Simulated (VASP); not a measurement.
# PtSe2 (P-3m1) in VASP: single point with LDA

Aim: the single point of PtSe2 with LDA.

All numbers are computed with VASP 6.6.1; they aren't measurements. Logs are shortened: lines on timing, memory, paths and dates and some standing lists are left out, and cuts for length are marked.

## (1) The cell of the first run

It takes space group P-3m1 (No. 164, trigonal). Conventional cell: a = 3.729 Å, b = 3.729 Å, c = 5.277 Å, α = 90.00°, β = 90.00°, γ = 120.00°. Pt (site symmetry -3m) has 6 Se at 2.51 Å within 3.3 Å. Se (site symmetry 3m) has 3 Pt at 2.51 Å and 6 Se at 3.37 to 3.44 Å within 3.5 Å.

## (2) Single point, LDA

INCAR

```
PREC     = Accurate       # precision mode
ENCUT    = 500            # plane-wave cutoff, eV
EDIFF    = 1E-6           # SCF threshold, eV
ISMEAR   = -1             # smearing method
SIGMA    = 0.02           # smearing width, eV
LREAL    = F              # projectors in reciprocal space
LASPH    = T              # aspherical terms in the spheres
NELM     = 120            # most SCF steps
ALGO     = Normal         # electronic algorithm
ISIF     = 2              # what is computed and relaxed
LWAVE    = F              # write WAVECAR
LCHARG   = F              # write CHGCAR
NBANDS   = 18             # bands
GGA_COMPAT= F
```

KPOINTS

```
Automatic mesh
0
Gamma
  6 6 2
```

POSCAR

```
PtSe2
1.0
    3.7286599650      0.0000000000      0.0000000000
   -1.8643299825      3.2291142518      0.0000000000
    0.0000000000      0.0000000000      5.2770333951
Pt Se
1 2
Direct
    0.0000000000      0.0000000000      0.0000000000
    0.3333333333      0.6666666667      0.2462223074
    0.6666666667      0.3333333333      0.7537776926
```

Potentials or basis: VASP PAW LDA potentials, release 64 (Pt, Se).

Command:

```console
$ cat potpaw_LDA.64/Pt/POTCAR potpaw_LDA.64/Se/POTCAR > POTCAR
$ mpirun -np 1 vasp_std > vasp.out
```

OUTCAR:

```text
PREC = Accurate
   ENCUT = 500
   EDIFF = 1E-6
   ISMEAR = -1
   LREAL = F
   LASPH = T
   NELM = 120
   ISIF = 2

 ion  position               nearest neighbor table
   1  0.000  0.000  0.000-   2 2.51   3 2.51   3 2.51   2 2.51   3 2.51   2 2.51
   2  0.333  0.667  0.246-   1 2.51   1 2.51   1 2.51
   3  0.667  0.333  0.754-   1 2.51   1 2.51   1 2.51

  LATTYP: Found a hexagonal cell.
 ALAT       =     3.7286599650
 C/A-ratio  =     1.4152627069

  Lattice vectors:

 A1 = (   3.7286599650,   0.0000000000,   0.0000000000)
 A2 = (  -1.8643299825,   3.2291142518,   0.0000000000)
 A3 = (   0.0000000000,   0.0000000000,   5.2770333951)

Analysis of symmetry for initial positions (statically):
=====================================================================
 Subroutine PRICEL returns:
 Original cell was already a primitive cell.

 Routine SETGRP: Setting up the symmetry group for a
 hexagonal supercell.

 Subroutine GETGRP returns: Found 12 space group operations
 (whereof 12 operations were pure point group operations)
 out of a pool of 24 trial point group operations.

The static configuration has the point symmetry D_3d.

Analysis of symmetry for dynamics (positions and initial velocities):
=====================================================================
 Subroutine PRICEL returns:
 Original cell was already a primitive cell.

 Routine SETGRP: Setting up the symmetry group for a
 hexagonal supercell.

 Subroutine GETGRP returns: Found 12 space group operations
 (whereof 12 operations were pure point group operations)
 out of a pool of 24 trial point group operations.

The dynamic configuration has the point symmetry D_3d.

 Subroutine INISYM returns: Found 12 space group operations
 (whereof 12 operations are pure point group operations),
 and found     1 'primitive' translations

----------------------------------------------------------------------------------------

                                     Primitive cell

  volume of cell :      63.5369

  direct lattice vectors                    reciprocal lattice vectors
     3.728659965  0.000000000  0.000000000     0.268192865  0.154841223  0.000000000
[... 71 lines left out ...]
   ISPIN  =      1    spin polarized calculation?
   LNONCOLLINEAR =      F non collinear calculations
   LSORBIT =      F    spin-orbit coupling
   LASPH  =      T    aspherical Exc in radial PAW
   ENCUT  =  500.0 eV  36.75 Ry    6.06 a.u.   6.80  6.80  9.62*2*pi/ulx,y,z
   NELM   =    120;   NELMIN=  2; NELMDL= -5     # of ELM steps
   EDIFF  = 0.1E-05   stopping-criterion for ELM
   LREAL  =      F    real-space projection
   EDIFFG = 0.1E-04   stopping-criterion for IOM
   NSW    =      0    number of steps for IOM
   IBRION =     -1    ionic relax: 0-MD 1-quasi-New 2-CG
   NFREE  =      0    steps in history (QN), initial steepest desc. (CG)
   ISIF   =      2    stress and relaxation
   ISYM   =      2    0-nonsym 1-usesym 2-fastsym
   POTIM  = 0.5000    time-step for ionic-motion
   TEBEG  =    0.0;   TEEND  =   0.0 temperature during run
   PSTRESS=    0.0 pullay stress
   NELECT =      22.0000    total number of electrons
   NUPDOWN=      -1.0000    fix difference up-down
   EMIN   =  10.00;   EMAX   =-10.00  energy-range for DOS
   EFERMI =   0.00;   METHOD = LEGACY
   ISMEAR =    -1;   SIGMA  =   0.02  broadening in eV -4-tet -1-fermi 0-gaus
   EFERMI_NEDOS =   21; number of points for ismear=-14 and -15
   IALGO  =     38    algorithm
   IMIX   =      4    mixing-type and parameters
     AMIX     =   0.40;   BMIX     =  1.00
     AMIX_MAG =   1.60;   BMIX_MAG =  1.00
  volume/ion in A,a.u.               =      21.18       142.92
  Fermi-wavevector in a.u.,A,eV,Ry     =   1.149583  2.172397 17.980662  1.321541
  Thomas-Fermi vector in A             =   2.286252
   LORBIT       =      0    0 simple, 1 ext, 2 COOP (PROOUT), +10 PAW based schemes
   GGA     = CA    functional components
   LHFCALC =     F    Hartree Fock is set to
   AEXX    =    0.0000 exact exchange contribution
   IVDW    =     0    specifies the selected vdW correction
   LEPSILON=     F    determine dielectric tensor
   LRPA    =     F    only Hartree local field effects (RPA)
 non-spin polarized calculation
  energy-cutoff  :      500.00
  volume of cell :       63.54
 maximum number of plane-waves:      1651
 NGX is ok and might be reduce to    28

 number of electron      21.9999999 magnetization

 Free energy of the ion-electron system (eV)
  ---------------------------------------------------
  ext. energy  EPLUGINS =         0.00000000
  ---------------------------------------------------
  free energy    TOTEN  =       -17.01981285 eV

  energy without entropy =      -17.01856308  energy(sigma->0) =      -17.01918796

 E-fermi :   5.9174     XC(G=0): -10.6668

 val. band max:        5.4644940908   @ k =   0.1667   0.1667   0.0000
 cond. band min:       5.9393297678   @ k =   0.3333   0.3333   0.0000
 fundamental gap:      0.4748356770
 Fermi energy:         5.9173570071

 k-point     1 :       0.0000    0.0000    0.0000
  band No.  band energies     occupation
      1      -9.4685      2.00000
      2      -6.9921      2.00000
      3      -1.0101      2.00000
      4      -0.2901      2.00000
      5      -0.2901      2.00000
      6       2.0680      2.00000
[... 271 lines left out ...]
      5      -0.2167      2.00000
      6       1.4936      2.00000
[... 10 lines left out ...]
     17      13.3573      0.00000
     18      15.8543      0.00000

------------------------ aborting loop because EDIFF is reached ----------------------------------------

  FORCE on cell =-STRESS in cart. coord.  units (eV):
  Direction    XX          YY          ZZ          XY          YZ          ZX
  --------------------------------------------------------------------------------------
  -------------------------------------------------------------------------------------
  Total       -1.0780492     -1.0780492     -1.5220645     -0.0000000      0.0000000      0.0000000
  in kB      -27.1846109    -27.1846109    -38.3811159     -0.0000000      0.0000000      0.0000000
  external PRESSURE =     -30.9167792 kB  Pullay stress =       0.0000000 kB

 VOLUME and BASIS-vectors are now :
 -----------------------------------------------------------------------------
  energy-cutoff  :      500.00
  volume of cell :       63.54
      direct lattice vectors                 reciprocal lattice vectors
     3.728659965  0.000000000  0.000000000     0.268192865  0.154841223  0.000000000
    -1.864329982  3.229114252  0.000000000     0.000000000  0.309682446  0.000000000
     0.000000000  0.000000000  5.277033395     0.000000000  0.000000000  0.189500412

 POSITION                                       TOTAL-FORCE (eV/Angst)
 -----------------------------------------------------------------------------------
      0.00000      0.00000      0.00000         0.000000      0.000000      0.000000
     -0.00000      2.15274      1.29932        -0.000000     -0.000000     -0.142438
      1.86433      1.07637      3.97771         0.000000      0.000000      0.142438
 -----------------------------------------------------------------------------------
    total drift:                               -0.000000     -0.000000      0.000000

  FREE ENERGIE OF THE ION-ELECTRON SYSTEM (eV)
  ---------------------------------------------------
  free  energy   TOTEN  =       -17.0198128455 eV

  energy  without entropy=      -17.0185630783  energy(sigma->0) =      -17.01918796
```

stdout:

```text
POSCAR found type information on POSCAR PtSe
 POSCAR found :  2 types and       3 ions
 scaLAPACK will be used
 LDA part: xc-table for (Slater(with rela. corr.)+CA(PZ))
 , standard interpolation
 POSCAR, INCAR and KPOINTS ok, starting setup
 FFT: planning ... GRIDC
 FFT: planning ... GRID_SOFT
 FFT: planning ... GRID
 WAVECAR not read
 entering main loop
```

Wall time 19 s (1 thread of Intel Xeon (Emerald Rapids), shared host); peak memory 0.16 GiB.

What came out:

* Free energy: -17.0198 eV
* Pressure: -3.1 GPa
* Largest force: 0.142 eV/Å
* Band gap on the k mesh: zero (bands 11 and 12 overlap by 0.21 eV)

Forces in eV/Å, atoms in the order of the input:
```
Pt   0.000  0.000  0.000
Se   0.000  0.000 -0.142
Se   0.000  0.000  0.142
```

Levels at points of the mesh, in eV from the Fermi level:
```
           k point  band 8  band 9  band 10  band 11  band 12  band 13  band 14  band 15
(0.00, 0.00, 0.00)   -2.52   -0.95    -0.95     0.23     1.56     1.56     3.79     3.88
(0.50, 0.00, 0.00)   -3.31   -3.26    -3.22    -2.88     0.70     2.20     4.62     5.63
(0.00, 0.00, 0.50)   -2.89   -1.73    -1.29    -1.29     2.21     2.21     4.72     6.01
(0.50, 0.00, 0.50)   -3.32   -3.05    -2.67    -1.46     1.10     1.47     4.23     4.68
```

Caveat: the k points lie up to 0.60 Å⁻¹ apart; spin-orbit coupling is left out, which moves the levels of the heavy elements.

The gap in the log of VASP goes by the Fermi energy; the results here count the filled bands.